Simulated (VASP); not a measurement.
Input of a VASP 6.6.1 run:

The input INCAR:

```
SYSTEM = AgBr
PREC = Accurate
ENCUT = 500
EDIFF = 1E-6
ISMEAR = 0
SIGMA = 0.01
LREAL = .FALSE.
LASPH = .TRUE.
NELM = 120
ALGO = Normal
ISIF = 2
LWAVE = .FALSE.
LCHARG = .FALSE.
GGA = PE
NBANDS = 16
GGA_COMPAT = .FALSE.
```

KPOINTS

```
Automatic mesh
0
G
  8 8 8
  0 0 0
```

File POSCAR:

```
AgBr
1.0
    0.0000000000      2.8701500000      2.8701500000
    2.8701500000      0.0000000000      2.8701500000
    2.8701500000      2.8701500000      0.0000000000
Ag Br
1 1
Direct
    0.0000000000      0.0000000000      0.0000000000
    0.5000000000      0.5000000000      0.5000000000
```

Potentials or basis: VASP PAW PBE potentials, release 64 (Ag, Br).

Run with:

```console
$ cat potpaw_PBE.64/Ag/POTCAR potpaw_PBE.64/Br/POTCAR > POTCAR
$ mpirun -np 1 vasp_std > vasp.out
```

(1) What does it give for the pressure?

(2) Predict the band gap on the k mesh.

## Answers

(1) 2.3 GPa.

(2) 0.67 eV (least direct gap 2.61 eV).

Caveat: semilocal functionals underestimate gaps, and a narrow one can read as zero.

Timing: the PBE single point behind this (2 atoms in its input) took 23 s of wall time on one MPI rank of Intel Xeon 6975P-C (Granite Rapids). The host was shared with other jobs.
